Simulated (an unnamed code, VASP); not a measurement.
# Two plane-wave programs on Hf2N

```
Hf N
1.0
     3.19335    0.00000    0.00000
    -1.59667    2.76552    0.00000
     0.00000    0.00000   24.93040
Hf N
8 4
Cartesian
  1.5967 0.9218 3.5000
  0.0000 0.0000 6.0140
  1.5967 0.9218 8.6111
  0.0000 1.8437 11.2082
  1.5967 0.9218 13.7222
  0.0000 1.8437 16.3193
  0.0000 0.0000 18.9164
  0.0000 1.8437 21.4304
  0.0000 1.8437 7.3269
  0.0000 0.0000 9.8954
  0.0000 0.0000 15.0350
  1.5967 0.9218 17.6035
```

Alike in both runs: task single point; functional PBEsol; k mesh 12 × 12 × 1; occupations gaussian, width 0.1 eV; no spin polarisation.

|  | VASP | unnamed code |
| --- | --- | --- |
| version | VASP 6.6.1 | unnamed code |
| potentials or method | VASP PAW PBE potentials, release 64 (Hf_pv, N) | scalar-relativistic, plane waves, PAW |
| plane-wave cutoff (eV) | 520 | 420 |
| valence electrons in the cell | 100 | 228 |

The unnamed code gave:

```
gap on the k mesh at the Fermi level (eV) : none
rms of the force components (eV/Å)        : 0.183
```

**Question.** Which values does VASP return?

**Answer.** gap on the k mesh at the Fermi level (eV): none; rms of the force components (eV/Å): 0.182.

VASP's potentials were made for PBE, not for PBEsol. A gap of «none» marks a metal or a gap that the smearing closes. VASP's potentials hold 100 valence electrons a cell and the unnamed code's 228, so a difference there can come from the potentials and not from the codes. The unnamed code's warnings: vacuum density over bound.

Spin-orbit coupling is off throughout.

Cost of the runs:

- unnamed code: 37 s of wall time on 1 thread of an Intel Xeon 6975P-C (Granite Rapids), started by `dft run input.yaml --threads 1 --pin off --max-ram 2560MiB --backend cpu --events-out ev --progress --plain --runs-dir out`.

Each time is that of a single run on a host shared with other jobs, which can slow it. A run may also have computed things that aren't shown. The unnamed code was a development build.
